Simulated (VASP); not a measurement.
# MgNb2O4 (P-1) in VASP: single point with PBE

Aim: the single point of MgNb2O4 with PBE.

Everything below comes from runs of VASP 6.6.1. Logs are shortened: lines on timing, memory, paths and dates and some standing lists are left out, and cuts for length are marked.

## Step 1: The cell of the first run

The typed cell holds 7 atoms: a = 2.998 Å, b = 4.880 Å, c = 5.735 Å, α = 72.58°, β = 90.12°, γ = 90.10°.

The cell was generated, and may not be a known phase.

## Step 2: Single point, PBE

The input, INCAR:

```
  PREC = Accurate
  ENCUT = 600
  EDIFF = 1E-6
  ISMEAR = 0
  SIGMA = 0.15
  LREAL = False
  LASPH = True
  NELM = 120
  ALGO = Normal
  ISIF = 2
  LWAVE = False
  LCHARG = False
  GGA = PE
  NBANDS = 35
  GGA_COMPAT = False
```

The input, KPOINTS:

```
regular mesh
0
Gamma
  4 3 3
```

The input, POSCAR:

```
MgNb2O4
1.0
    2.9981092771     -0.0424843331      0.0032613715
    0.0609275241      4.8795880813      0.0679026956
    0.0055093082      1.6407910220      5.4955989415
Mg Nb O
1 2 4
Direct
    0.0000000000      0.0000000000      0.0000000000
    0.0000000000      0.5000000000      0.5000000000
    0.5000000000      0.0000000000      0.5000000000
    0.5011984615      0.7569308336      0.2370916650
    0.4988015385      0.2430691664      0.7629083350
    0.0005407548      0.7762364397      0.7382356295
    0.9994592452      0.2237635603      0.2617643705
```

Potentials or basis: VASP PAW PBE potentials, release 64 (Mg, Nb_sv, O).

Run with:

```
cat potpaw_PBE.64/Mg/POTCAR potpaw_PBE.64/Nb_sv/POTCAR potpaw_PBE.64/O/POTCAR > POTCAR
mpirun -np 1 vasp_std > vasp.out
```

OUTCAR:

```text
PREC = Accurate
   ENCUT = 600
   EDIFF = 1E-6
   ISMEAR = 0
   LREAL = False
   LASPH = True
   NELM = 120
   ISIF = 2
   GGA = PE

 ion  position               nearest neighbor table
   1  0.000  0.000  0.000-   6 2.10   7 2.10   4 2.13   5 2.13   4 2.13   5 2.13   2 3.16   2 3.16
                             3 3.23   3 3.23   3 3.24   3 3.24
   2  0.000  0.500  0.500-   6 2.19   7 2.19   4 2.22   5 2.22   4 2.23   5 2.23   3 2.86   3 2.86
                             3 2.87   3 2.87   1 3.16   1 3.16
   3  0.500  0.000  0.500-   6 2.10   7 2.10   6 2.10   7 2.10   5 2.18   4 2.18   2 2.86   2 2.86
                             2 2.87   2 2.87   1 3.23   1 3.23   1 3.24   1 3.24
   4  0.501  0.757  0.237-   1 2.13   1 2.13   3 2.18   2 2.22   2 2.23
   5  0.499  0.243  0.763-   1 2.13   1 2.13   3 2.18   2 2.22   2 2.23
   6  0.001  0.776  0.738-   3 2.10   3 2.10   1 2.10   2 2.19
   7  0.999  0.224  0.262-   3 2.10   3 2.10   1 2.10   2 2.19

  LATTYP: Found a triclinic cell.
 ALAT       =     5.7236651847
 B/A-ratio  =     0.5238622366
 C/A-ratio  =     1.1043308244
 COS(alpha) =     0.0005724862
 COS(beta)  =     0.4270428761
 COS(gamma) =     0.5224394801

  Lattice vectors:

 A1 = (   3.0590368012,   4.8371037482,   0.0711640671)
 A2 = (   2.9981092771,  -0.0424843331,   0.0032613715)
 A3 = (   0.0554182159,   3.2387970593,  -5.4276962459)

Analysis of symmetry for initial positions (statically):
=====================================================================
 Subroutine PRICEL returns:
 Original cell was already a primitive cell.

 Routine SETGRP: Setting up the symmetry group for a
 triclinic supercell.

 Subroutine GETGRP returns: Found  2 space group operations
 (whereof  2 operations were pure point group operations)
 out of a pool of  2 trial point group operations.

The static configuration has the point symmetry S_2 .

Analysis of symmetry for dynamics (positions and initial velocities):
=====================================================================
 Subroutine PRICEL returns:
 Original cell was already a primitive cell.

 Routine SETGRP: Setting up the symmetry group for a
 triclinic supercell.

 Subroutine GETGRP returns: Found  2 space group operations
 (whereof  2 operations were pure point group operations)
 out of a pool of  2 trial point group operations.

The dynamic configuration has the point symmetry S_2 .

 Subroutine INISYM returns: Found  2 space group operations
 (whereof  2 operations are pure point group operations),
[... 97 lines left out ...]
   LASPH  =      T    aspherical Exc in radial PAW
   ENCUT  =  600.0 eV  44.10 Ry    6.64 a.u.   5.99  9.75 11.45*2*pi/ulx,y,z
   NELM   =    120;   NELMIN=  2; NELMDL= -5     # of ELM steps
   EDIFF  = 0.1E-05   stopping-criterion for ELM
   LREAL  =      F    real-space projection
[... 7 lines left out ...]
   TEBEG  =    0.0;   TEEND  =   0.0 temperature during run
   PSTRESS=    0.0 pullay stress
   NELECT =      52.0000    total number of electrons
   NUPDOWN=      -1.0000    fix difference up-down
   EMIN   =  10.00;   EMAX   =-10.00  energy-range for DOS
   EFERMI =   0.00;   METHOD = LEGACY
   ISMEAR =     0;   SIGMA  =   0.15  broadening in eV -4-tet -1-fermi 0-gaus
   EFERMI_NEDOS =   21; number of points for ismear=-14 and -15
   IALGO  =     38    algorithm
   IMIX   =      4    mixing-type and parameters
     AMIX     =   0.40;   BMIX     =  1.00
     AMIX_MAG =   1.60;   BMIX_MAG =  1.00
  volume/ion in A,a.u.               =      11.44        77.20
  Fermi-wavevector in a.u.,A,eV,Ry     =   1.417655  2.678980 27.344263  2.009747
  Thomas-Fermi vector in A             =   2.538863
   LORBIT       =      0    0 simple, 1 ext, 2 COOP (PROOUT), +10 PAW based schemes
   GGA     = PE    functional components
   LHFCALC =     F    Hartree Fock is set to
   AEXX    =    0.0000 exact exchange contribution
   IVDW    =     0    specifies the selected vdW correction
   LEPSILON=     F    determine dielectric tensor
   LRPA    =     F    only Hartree local field effects (RPA)
 non-spin polarized calculation
 Gauss-broadening in eV      SIGMA  =   0.15
  energy-cutoff  :      600.00
  volume of cell :       80.08
 maximum number of plane-waves:      2700
   NGX = 11   NGY = 19   NGZ = 23

 number of electron      51.9999996 magnetization

 Free energy of the ion-electron system (eV)
  ---------------------------------------------------
  ext. energy  EPLUGINS =         0.00000000
  ---------------------------------------------------
  free energy    TOTEN  =       -57.83848808 eV

  energy without entropy =      -57.80579861  energy(sigma->0) =      -57.82214334

 E-fermi :   8.1191     XC(G=0): -11.3874

 val. band max:        8.0954778797   @ k =   0.2500   0.0000   0.0000
 cond. band min:       8.1672482538   @ k =   0.5000   0.0000   0.0000
 fundamental gap:      0.0717703741
 Fermi energy:         8.1191370681

 k-point     1 :       0.0000    0.0000    0.0000
  band No.  band energies     occupation
      1     -47.9509      2.00000
      2     -47.7309      2.00000
      3     -24.7284      2.00000
      4     -24.2170      2.00000
      5     -23.8889      2.00000
      6     -23.8157      2.00000
[... 711 lines left out ...]
     34      13.0572      0.00000
     35      14.6314      0.00000

------------------------ aborting loop because EDIFF is reached ----------------------------------------

  FORCE on cell =-STRESS in cart. coord.  units (eV):
  Direction    XX          YY          ZZ          XY          YZ          ZX
  --------------------------------------------------------------------------------------
  -------------------------------------------------------------------------------------
  Total       -0.2688201     -0.5817582     -0.0584700      0.0268230      0.1010652      0.0300005
  in kB       -5.3784414    -11.6395781     -1.1698443      0.5366630      2.0220702      0.6002380
  external PRESSURE =      -6.0626213 kB  Pullay stress =       0.0000000 kB

 VOLUME and BASIS-vectors are now :
 -----------------------------------------------------------------------------
  energy-cutoff  :      600.00
  volume of cell :       80.08
      direct lattice vectors                 reciprocal lattice vectors
     2.998109277 -0.042484333  0.003261372     0.333483369 -0.004176641  0.000912682
     0.060927524  4.879588081  0.067902696     0.002982425  0.205752980 -0.061433536
     0.005509308  1.640791022  5.495598941    -0.000234757 -0.002539771  0.182722309

 POSITION                                       TOTAL-FORCE (eV/Angst)
 -----------------------------------------------------------------------------------
      0.00000      0.00000      0.00000         0.000000      0.000000      0.000000
      0.03322      3.26019      2.78175         0.000000      0.000000     -0.000000
      1.50181      0.79915      2.74943         0.000000      0.000000     -0.000000
      1.55007      4.06124      1.35599        -0.024233      0.010177     -0.035272
      1.51447      2.41666      4.21077         0.024233     -0.010177      0.035272
      0.05298      4.99898      4.10976        -0.013151      0.050570      0.031864
      3.01156      1.47891      1.45701         0.013151     -0.050570     -0.031864
 -----------------------------------------------------------------------------------
    total drift:                                0.000000      0.000000     -0.000000

  FREE ENERGIE OF THE ION-ELECTRON SYSTEM (eV)
  ---------------------------------------------------
  free  energy   TOTEN  =       -57.8384880820 eV

  energy  without entropy=      -57.8057986067  energy(sigma->0) =      -57.82214334
```

OSZICAR:

```text
N       E                     dE             d eps       ncg     rms          rms(c)
DAV:   1     0.601191170715E+03    0.60119E+03   -0.31133E+04  1410   0.167E+03
DAV:   2    -0.137102630786E+02   -0.61490E+03   -0.59686E+03  1662   0.572E+02
DAV:   3    -0.632621729971E+02   -0.49552E+02   -0.48638E+02  2068   0.143E+02
DAV:   4    -0.666000739562E+02   -0.33379E+01   -0.33226E+01  2284   0.340E+01
DAV:   5    -0.666730822600E+02   -0.73008E-01   -0.72913E-01  2046   0.392E+00    0.198E+01
DAV:   6    -0.583022370098E+02    0.83708E+01   -0.42208E+01  1817   0.425E+01    0.835E+00
DAV:   7    -0.579090234665E+02    0.39321E+00   -0.53149E+00  2265   0.160E+01    0.431E+00
DAV:   8    -0.578905042361E+02    0.18519E-01   -0.13764E+00  2004   0.667E+00    0.292E+00
DAV:   9    -0.578362934129E+02    0.54211E-01   -0.38643E-01  1980   0.420E+00    0.809E-01
DAV:  10    -0.578371302154E+02   -0.83680E-03   -0.28452E-02  1892   0.129E+00    0.364E-01
DAV:  11    -0.578381758630E+02   -0.10456E-02   -0.54364E-03  2004   0.583E-01    0.944E-02
DAV:  12    -0.578384336171E+02   -0.25775E-03   -0.54968E-04  1908   0.180E-01    0.378E-02
DAV:  13    -0.578384859491E+02   -0.52332E-04   -0.11549E-04  2004   0.833E-02    0.147E-02
DAV:  14    -0.578384870259E+02   -0.10767E-05   -0.18182E-05  2004   0.358E-02    0.607E-03
DAV:  15    -0.578384881842E+02   -0.11584E-05   -0.46643E-06  1283   0.144E-02    0.263E-03
DAV:  16    -0.578384880820E+02    0.10226E-06   -0.34043E-07   835   0.555E-03
   1 F= -.57838488E+02 E0= -.57822143E+02  d E =-.326895E-01
```

stdout:

```text
POSCAR found type information on POSCAR MgNbO
 POSCAR found :  3 types and       7 ions
 scaLAPACK will be used
 LDA part: xc-table for (Slater+PW92), standard interpolation
 POSCAR, INCAR and KPOINTS ok, starting setup
 FFT: planning ... GRIDC
 FFT: planning ... GRID_SOFT
 FFT: planning ... GRID
 WAVECAR not read
 entering main loop
```

It took 76 s on 1 thread of Intel Xeon 8481C, shared host; peak memory 0.23 GiB.

Results:

- Free energy: -57.8385 eV
- Pressure: -0.6 GPa
- Largest force: 0.061 eV/Å
- Band gap on the k mesh: zero (bands 26 and 27 overlap by 0.49 eV)

Forces in eV/Å, atoms in the order of the input:
```
Mg   0.000  0.000  0.000
Nb   0.000  0.000  0.000
Nb   0.000  0.000  0.000
O   -0.024  0.010 -0.035
O    0.024 -0.010  0.035
O   -0.013  0.051  0.032
O    0.013 -0.051 -0.032
```

Stress tensor (GPa, compression positive):
```
-0.54  0.05  0.06
 0.05 -1.16  0.20
 0.06  0.20 -0.12
```

Levels at points of the mesh, in eV from the Fermi level:
```tsv
k point	band 22	band 23	band 24	band 25	band 26	band 27	band 28	band 29	band 30	band 31
(0.00, 0.00, 0.00)	-3.88	-3.34	-3.11	-2.07	-0.78	-0.30	0.97	2.69	3.21	3.47
(0.50, 0.00, 0.00)	-4.91	-4.65	-4.55	0.05	0.19	0.34	0.50	2.76	2.87	3.57
```

Caveat: the k points lie up to 0.52 Å⁻¹ apart.

The gap in the log of VASP goes by the Fermi energy; the results here count the filled bands.